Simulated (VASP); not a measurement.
SiC, 2 atoms in the cell. The structure is cubic, space group F-43m (No. 216). Conventional cell: a = 4.380 Å, b = 4.380 Å, c = 4.380 Å, α = 90.00°, β = 90.00°, γ = 90.00°. Si (site symmetry -43m) has 4 C at 1.90 Å within 2.5 Å. Within 2.5 Å of C (site symmetry -43m) lie 4 Si at 1.90 Å. 

```yaml
Program: VASP 6.6.1
Task: single point
Functional: PBE
Potentials_or_basis: VASP PAW PBE potentials, release 64 (Si, C)
Cutoff: 600 eV
k_mesh: 10 × 10 × 10
Occupations: gaussian, width 0.02 eV
Spin: non-collinear spin, zero start, spin-orbit coupling
Starting_moments: "[[0.0, 0.0, 0.0], [0.0, 0.0, 0.0]] μB"
Dipole_correction: no
Further_INCAR_settings: ALGO = Normal; EDIFF = 1e-06; NBANDS = 20
```

Potentials or basis: VASP PAW PBE potentials, release 64 (Si, C).

Command:

```bash
$ cat potpaw_PBE.64/Si/POTCAR potpaw_PBE.64/C/POTCAR > POTCAR
$ mpirun -np 1 vasp_ncl > vasp.out
```

Hardware: 1 thread of Intel Xeon 8481C (shared host).

Q: Estimate the wall time of this run.

A: Run time: 78 s on 1 thread of Intel Xeon 8481C, with other jobs on the host, peak memory 0.27 GiB. Counts: scf iterations 13, k points 73.
